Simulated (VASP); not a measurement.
# NiO (Fm-3m) in VASP: a series of runs

NiO is run at these levels: r2SCAN; tasks: single point.

All numbers are computed with VASP 6.6.1; they aren't measurements. Logs are shortened: lines on timing, memory, paths and dates and some standing lists are left out, and cuts for length are marked.

**1. The cell of the first run**

It takes space group Fm-3m (No. 225, cubic). The conventional cell has a = 4.218 Å, b = 4.218 Å, c = 4.218 Å, α = 90.00°, β = 90.00°, γ = 90.00°. Ni (site symmetry m-3m) has 6 O at 2.11 Å within 2.8 Å. Within 2.8 Å of O (site symmetry m-3m) lie 6 Ni at 2.11 Å.

**2. Single point, r2SCAN**

POSCAR reads:

```
NiO
1.0
    0.0000000000      2.1092100000      2.1092100000
    2.1092100000      0.0000000000      2.1092100000
    2.1092100000      2.1092100000      0.0000000000
Ni O
1 1
Direct
    0.0000000000      0.0000000000      0.0000000000
    0.5000000000      0.5000000000      0.5000000000
```

INCAR.step1 reads:

```
SYSTEM = NiO
PREC = Accurate
ENCUT = 660
ISMEAR = -1
SIGMA = 0.1
LREAL = .False.
LASPH = .True.
NELM = 120
NBANDS = 15
GGA = PE
ALGO = Normal
EDIFF = 1E-5
LWAVE = .True.
LCHARG = .False.
GGA_COMPAT = .False.
```

INCAR.step2 reads:

```
SYSTEM = NiO
PREC = Accurate
ENCUT = 660
EDIFF = 1E-6
ISMEAR = -1
SIGMA = 0.1
LREAL = .False.
LASPH = .True.
NELM = 120
ALGO = Normal
ISIF = 2
LWAVE = .False.
LCHARG = .True.
METAGGA = R2SCAN
LMIXTAU = .True.
LELF = .True.
LVHAR = .True.
NBANDS = 15
ISTART = 1
GGA_COMPAT = .False.
```

KPOINTS reads:

```
Automatic mesh
0
Gamma
  2 2 2
  0 0 0
```

Potentials or basis: VASP PAW PBE potentials, release 64 (Ni, O).

Run with:

```console
> cat potpaw_PBE.64/Ni/POTCAR potpaw_PBE.64/O/POTCAR > POTCAR
> cp INCAR.step1 INCAR
> mpirun -np 1 vasp_std > vasp.out
> cp INCAR.step2 INCAR
> mpirun -np 1 vasp_std > vasp.out
```

OUTCAR:

```text
SYSTEM = NiO
   PREC = Accurate
   ENCUT = 660
   EDIFF = 1E-6
   ISMEAR = -1
   LREAL = .False.
   LASPH = .True.
   NELM = 120
   ISIF = 2
   METAGGA = R2SCAN
   ISTART = 1

 ion  position               nearest neighbor table
   1  0.000  0.000  0.000-   2 2.11   2 2.11   2 2.11   2 2.11   2 2.11   2 2.11
   2  0.500  0.500  0.500-   1 2.11   1 2.11   1 2.11   1 2.11   1 2.11   1 2.11

  LATTYP: Found a face centered cubic cell.
 ALAT       =     4.2184200000

  Lattice vectors:

 A1 = (   0.0000000000,   2.1092100000,   2.1092100000)
 A2 = (   2.1092100000,   0.0000000000,   2.1092100000)
 A3 = (   2.1092100000,   2.1092100000,   0.0000000000)

Analysis of symmetry for initial positions (statically):
=====================================================================
 Subroutine PRICEL returns:
 Original cell was already a primitive cell.

 Routine SETGRP: Setting up the symmetry group for a
 face centered cubic supercell.

 Subroutine GETGRP returns: Found 48 space group operations
 (whereof 48 operations were pure point group operations)
 out of a pool of 48 trial point group operations.

The static configuration has the point symmetry O_h .

Analysis of symmetry for dynamics (positions and initial velocities):
=====================================================================
 Subroutine PRICEL returns:
 Original cell was already a primitive cell.

 Routine SETGRP: Setting up the symmetry group for a
 face centered cubic supercell.

 Subroutine GETGRP returns: Found 48 space group operations
 (whereof 48 operations were pure point group operations)
 out of a pool of 48 trial point group operations.

The dynamic configuration has the point symmetry O_h .

 Subroutine INISYM returns: Found 48 space group operations
 (whereof 48 operations are pure point group operations),
 and found     1 'primitive' translations

----------------------------------------------------------------------------------------

                                     Primitive cell

  volume of cell :      18.7668

  direct lattice vectors                    reciprocal lattice vectors
     0.000000000  2.109210000  2.109210000    -0.237055580  0.237055580  0.237055580
     2.109210000  0.000000000  2.109210000     0.237055580 -0.237055580  0.237055580
     2.109210000  2.109210000  0.000000000     0.237055580  0.237055580 -0.237055580

  length of vectors
     2.982873388  2.982873388  2.982873388     0.410592309  0.410592309  0.410592309

  position of ions in fractional coordinates (direct lattice)
     0.000000000  0.000000000  0.000000000
     0.500000000  0.500000000  0.500000000

  ion indices of the primitive-cell ions
   primitive index   ion index
                 1           1
                 2           2

----------------------------------------------------------------------------------------

 KPOINTS: Automatic mesh

Automatic generation of k-mesh.
 Grid dimensions read from file:
 generate k-points for:    2    2    2

 Generating k-lattice:

  Cartesian coordinates                     Fractional coordinates (reciprocal lattice)
    -0.118527790  0.118527790  0.118527790     0.500000000  0.000000000  0.000000000
     0.118527790 -0.118527790  0.118527790     0.000000000  0.500000000  0.000000000
     0.118527790  0.118527790 -0.118527790     0.000000000  0.000000000  0.500000000

  Length of vectors
     0.205296154  0.205296154  0.205296154

  Shift w.r.t. Gamma in fractional coordinates (k-lattice)
     0.000000000  0.000000000  0.000000000

 Subroutine IBZKPT returns following result:
 ===========================================

 Found      3 irreducible k-points:

 Following reciprocal coordinates:
            Coordinates               Weight
  0.000000  0.000000  0.000000      1.000000
  0.500000  0.000000  0.000000      4.000000
  0.500000  0.500000  0.000000      3.000000
   k-points           NKPTS =      3   k-points in BZ     NKDIM =      3   number of bands    NBANDS=     15
   number of dos      NEDOS =    301   number of ions     NIONS =      2
   total plane-waves  NPLWV =  21952
   dimension x,y,z NGX =    28 NGY =   28 NGZ =   28
   dimension x,y,z NGXF=    56 NGYF=   56 NGZF=   56
   ions per type =               1   1
   NGX,Y,Z   is equivalent  to a cutoff of  15.61, 15.61, 15.61 a.u.
   NGXF,Y,Z  is equivalent  to a cutoff of  31.21, 31.21, 31.21 a.u.
 SYSTEM =  NiO
   PREC   = accura    normal or accurate (medium, high low for compatibility)
   ISTART =      1    job   : 0-new  1-cont  2-samecut
   ICHARG =      0    charge: 1-file 2-atom 10-const
   ISPIN  =      1    spin polarized calculation?
   LNONCOLLINEAR =      F non collinear calculations
   LSORBIT =      F    spin-orbit coupling
   LASPH  =      T    aspherical Exc in radial PAW
   ENCUT  =  660.0 eV  48.51 Ry    6.96 a.u.   6.25  6.25  6.25*2*pi/ulx,y,z
   NELM   =    120;   NELMIN=  2; NELMDL=  0     # of ELM steps
   EDIFF  = 0.1E-05   stopping-criterion for ELM
   LREAL  =      F    real-space projection
   EDIFFG = 0.1E-04   stopping-criterion for IOM
   NSW    =      0    number of steps for IOM
   IBRION =     -1    ionic relax: 0-MD 1-quasi-New 2-CG
   NFREE  =      0    steps in history (QN), initial steepest desc. (CG)
   ISIF   =      2    stress and relaxation
   ISYM   =      2    0-nonsym 1-usesym 2-fastsym
   POTIM  = 0.5000    time-step for ionic-motion
   TEBEG  =    0.0;   TEEND  =   0.0 temperature during run
   PSTRESS=    0.0 pullay stress
   NELECT =      16.0000    total number of electrons
   NUPDOWN=      -1.0000    fix difference up-down
   EMIN   =  10.00;   EMAX   =-10.00  energy-range for DOS
   EFERMI =   0.00;   METHOD = LEGACY
   ISMEAR =    -1;   SIGMA  =   0.10  broadening in eV -4-tet -1-fermi 0-gaus
   EFERMI_NEDOS =   21; number of points for ismear=-14 and -15
   IALGO  =     38    algorithm
   IMIX   =      4    mixing-type and parameters
     AMIX     =   0.40;   BMIX     =  1.00
     AMIX_MAG =   1.60;   BMIX_MAG =  1.00
  volume/ion in A,a.u.               =       9.38        63.32
  Fermi-wavevector in a.u.,A,eV,Ry     =   1.552333  2.933485 32.786490  2.409739
  Thomas-Fermi vector in A             =   2.656724
   LORBIT       =      0    0 simple, 1 ext, 2 COOP (PROOUT), +10 PAW based schemes
   METAGGA = R2SCAN    functional components
   LHFCALC =     F    Hartree Fock is set to
   AEXX    =    0.0000 exact exchange contribution
   IVDW    =     0    specifies the selected vdW correction
   LEPSILON=     F    determine dielectric tensor
   LRPA    =     F    only Hartree local field effects (RPA)
 non-spin polarized calculation
  energy-cutoff  :      660.00
  volume of cell :       18.77
 maximum number of plane-waves:       740
 NGX is ok and might be reduce to    28
   NGX = 13   NGY = 13   NGZ = 13

 number of electron      15.9999999 magnetization

 Free energy of the ion-electron system (eV)
  ---------------------------------------------------
  ext. energy  EPLUGINS =         0.00000000
  ---------------------------------------------------
  free energy    TOTEN  =       -19.57125399 eV

  energy without entropy =      -19.57090394  energy(sigma->0) =      -19.57107897

 E-fermi :   7.9452     XC(G=0): -13.1661

 val. band max:        7.1049712804   @ k =   0.5000   0.5000   0.0000
 cond. band min:       8.8795128837   @ k =   0.5000   0.0000   0.0000
 fundamental gap:      1.7745416033
 Fermi energy:         7.9451764463

 k-point     1 :       0.0000    0.0000    0.0000
  band No.  band energies     occupation
      1     -14.0465      2.00000
      2       4.0596      2.00000
      3       4.0596      2.00000
      4       4.0596      2.00000
      5       5.5689      2.00000
      6       5.5689      2.00000
      7       5.5690      2.00000
      8       6.2574      2.00000
      9       6.2575      2.00000
     10       9.2726      0.00000
     11      25.7694      0.00000
     12      26.8740      0.00000
     13      26.8740      0.00000
     14      26.8740      0.00000
     15      30.5001      0.00000

 k-point     2 :       0.5000    0.0000    0.0000
  band No.  band energies     occupation
      1     -12.8355      2.00000
      2      -0.8016      2.00000
      3       1.9366      2.00000
      4       1.9367      2.00000
      5       6.3631      2.00000
      6       6.3632      2.00000
      7       6.6881      1.99999
      8       8.8795      0.00018
      9       8.8795      0.00018
     10      13.4847      0.00000
     11      17.8683      0.00000
     12      22.0875      0.00000
     13      22.0875      0.00000
     14      29.3133      0.00000
     15      33.9160      0.00000

 k-point     3 :       0.5000    0.5000    0.0000
  band No.  band energies     occupation
      1     -12.7656      2.00000
      2       0.3539      2.00000
      3       2.8184      2.00000
      4       2.8184      2.00000
      5       4.6745      2.00000
      6       6.5858      2.00000
      7       6.5858      2.00000
      8       6.6382      2.00000
      9       7.1050      1.99955
     10      14.1775      0.00000
     11      18.4699      0.00000
     12      20.1865      0.00000
     13      24.7182      0.00000
     14      24.7182      0.00000
     15      36.5088      0.00000

------------------------ aborting loop because EDIFF is reached ----------------------------------------

  FORCE on cell =-STRESS in cart. coord.  units (eV):
  Direction    XX          YY          ZZ          XY          YZ          ZX
  --------------------------------------------------------------------------------------
  -------------------------------------------------------------------------------------
  Total       -2.5622350     -2.5622350     -2.5622350      0.0000000      0.0000000     -0.0000000
  in kB     -218.7459798   -218.7459798   -218.7459798      0.0000000      0.0000000     -0.0000000
  external PRESSURE =    -218.7459798 kB  Pullay stress =       0.0000000 kB

 VOLUME and BASIS-vectors are now :
 -----------------------------------------------------------------------------
  energy-cutoff  :      660.00
  volume of cell :       18.77
      direct lattice vectors                 reciprocal lattice vectors
     0.000000000  2.109210000  2.109210000    -0.237055580  0.237055580  0.237055580
     2.109210000  0.000000000  2.109210000     0.237055580 -0.237055580  0.237055580
     2.109210000  2.109210000  0.000000000     0.237055580  0.237055580 -0.237055580

 POSITION                                       TOTAL-FORCE (eV/Angst)
 -----------------------------------------------------------------------------------
      0.00000      0.00000      0.00000         0.000000      0.000000     -0.000000
      2.10921      2.10921      2.10921        -0.000000     -0.000000      0.000000
 -----------------------------------------------------------------------------------
    total drift:                                0.000000      0.000000      0.000000

  FREE ENERGIE OF THE ION-ELECTRON SYSTEM (eV)
  ---------------------------------------------------
  free  energy   TOTEN  =       -19.5712539916 eV

  energy  without entropy=      -19.5709039388  energy(sigma->0) =      -19.57107897
```

Run time: 24 s. Hardware: 1 thread of Intel Xeon 8259CL, shared host; peak memory 0.16 GiB.

Results:

```yaml
Free_energy: -19.5713 eV
Pressure: -21.9 GPa
Band_gap_on_the_k_mesh: zero (band 8 reaches 8.88 eV, above the bottom of band 9 at 6.26 eV)
```

Caveat: the k points lie up to 1.29 Å⁻¹ apart; the PAW data sets were made with another functional, which shifts forces and pressure a little; the run has no spin polarisation; semilocal functionals often make such compounds metallic where correlation or magnetic order opens a gap, which also shifts bond lengths. Spin polarisation is off, so any magnetic state and its effect on volume and gap are missing.

**3. Single point, r2SCAN, collinear spin, ferromagnetic start**

POSCAR is that of step 2.

INCAR.step1 reads:

```
SYSTEM = NiO
PREC = Accurate ; ENCUT = 660
ISMEAR = -1 ; SIGMA = 0.1
LREAL = .FALSE. ; LASPH = .TRUE.
NELM = 200 ; ISPIN = 2
MAGMOM = 2 0 ; LMAXMIX = 4
NBANDS = 19 ; GGA = PE
ALGO = Normal ; EDIFF = 1E-5
LWAVE = .TRUE. ; LCHARG = .FALSE.
GGA_COMPAT = .FALSE.
```

INCAR.step2 reads:

```
SYSTEM = NiO
PREC = Accurate ; ENCUT = 660
EDIFF = 1E-6 ; ISMEAR = -1
SIGMA = 0.1 ; LREAL = .FALSE.
LASPH = .TRUE. ; NELM = 200
ALGO = Normal ; ISIF = 2
LWAVE = .FALSE. ; LCHARG = .FALSE.
ISPIN = 2 ; MAGMOM = 2 0
LORBIT = 11 ; LMAXMIX = 4
METAGGA = R2SCAN ; LMIXTAU = .TRUE.
NBANDS = 19 ; ISTART = 1
GGA_COMPAT = .FALSE.
```

KPOINTS reads:

```
Automatic mesh
0
G
  2 2 2
  0 0 0
```

Potentials or basis: VASP PAW PBE potentials, release 64 (Ni, O).

Run with:

```console
> cat potpaw_PBE.64/Ni/POTCAR potpaw_PBE.64/O/POTCAR > POTCAR
> cp INCAR.step1 INCAR
> mpirun -np 1 vasp_std > vasp.out
> cp INCAR.step2 INCAR
> mpirun -np 1 vasp_std > vasp.out
```

It took 44 s on 1 thread of Intel Xeon 8259CL, shared host; peak memory 0.18 GiB.

Results (log left out):

- Free energy: -19.5713 eV
- Pressure: -21.9 GPa
- Band gap on the k mesh: zero (filled and empty bands overlap)
- Net moment: 0.00 μB per cell
- Valence electrons inside the program's atomic spheres: Ni 9.04; O 4.96

Levels at points of the mesh, in eV from the Fermi level:
Spin up:
```csv
k point,band 6,band 7,band 8,band 9,band 10,band 11,band 12,band 13
"(0.00, 0.00, 0.00)",-2.38,-2.38,-1.69,-1.69,1.33,17.82,18.93,18.93
"(0.50, 0.00, 0.00)",-1.58,-1.26,0.93,0.93,5.54,9.92,14.14,14.14
"(0.50, 0.50, 0.00)",-1.36,-1.36,-1.31,-0.84,6.23,10.52,12.24,16.77
```
Spin down:
| k point | band 5 | band 6 | band 7 | band 8 | band 9 | band 10 | band 11 | band 12 | band 13 | band 14 |
| --- | --- | --- | --- | --- | --- | --- | --- | --- | --- | --- |
| (0.00, 0.00, 0.00) | -2.38 | -2.38 | -2.38 | -1.69 | -1.69 | 1.33 | 17.82 | 18.93 | 18.93 | 18.93 |
| (0.50, 0.00, 0.00) | -1.58 | -1.58 | -1.26 | 0.93 | 0.93 | 5.54 | 9.92 | 14.14 | 14.14 | 21.37 |
| (0.50, 0.50, 0.00) | -3.27 | -1.36 | -1.36 | -1.31 | -0.84 | 6.23 | 10.52 | 12.24 | 16.77 | 16.77 |

Caveat: the k points lie up to 1.29 Å⁻¹ apart; the starting moments collapsed, and a magnetic state may lie lower; the PAW data sets were made with another functional, which shifts forces and pressure a little; semilocal functionals often make such compounds metallic where correlation or magnetic order opens a gap, which also shifts bond lengths. With open d or f shells a metallic result of r2SCAN can be an artefact of self-interaction; +U or a hybrid may open a gap.
